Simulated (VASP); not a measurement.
Runs of VASP 6.6.1 on TlS. The structure is that of space group Fm-3m (No. 225), or close to it. The cells are those of the table. The cell was generated, and may not be a known phase.

| task | cell | k mesh | gap on the mesh (eV) | pressure (GPa) | relaxed volume (Å³/atom) |
| --- | --- | --- | --- | --- | --- |
| single point | a = 4.000 Å, angles 60.0°, 2 atoms | 6 × 6 × 6 | none | 6.6 | - |
| single point | a = 4.141 Å, angles 60.0°, 2 atoms | 16 × 16 × 16 | none | (a) | - |
| relaxation of cell and atoms | relaxed from a = 4.158 Å, angles 60.0°, 2 atoms | 16 × 16 × 16 | none | 0.0 | 25.06 |
| relaxation of cell and atoms | relaxed from a = 4.000 Å, angles 60.0°, 2 atoms | 6 × 6 × 6 | none | 0.0 | 25.19 |

Alike in all rows: level PBE; potentials or basis VASP PAW PBE potentials, release 64 (Tl_d, S); no spin polarisation; cutoff (eV) 500; smearing gaussian 0.1 eV.

Question: Estimate the missing entries.

Answer: (a) -0.1.

Caveats: spin-orbit coupling is left out, which moves the levels of the heavy elements; an odd number of electrons without spin polarisation forces a metal; a magnetic or distorted state may lie lower; the cell stands under pressure (at least some runs).

A k mesh can miss the band edges, and the runs leave out spin-orbit coupling on Tl.

A gap of «none» marks levels without a gap at the run's occupations.

Wall times with 2 atoms in the input: PBE single point (2 runs), 16 to 44 s each; PBE cell relaxation (2 runs), 42 to 63 s each. They ran on one MPI rank of Intel Xeon (Emerald Rapids) or Intel Xeon 8481C. Launch command: `mpirun -np 1 vasp_std > vasp.out`. The times give a sense of scale, and aren't a controlled comparison. The hosts were shared with other jobs.
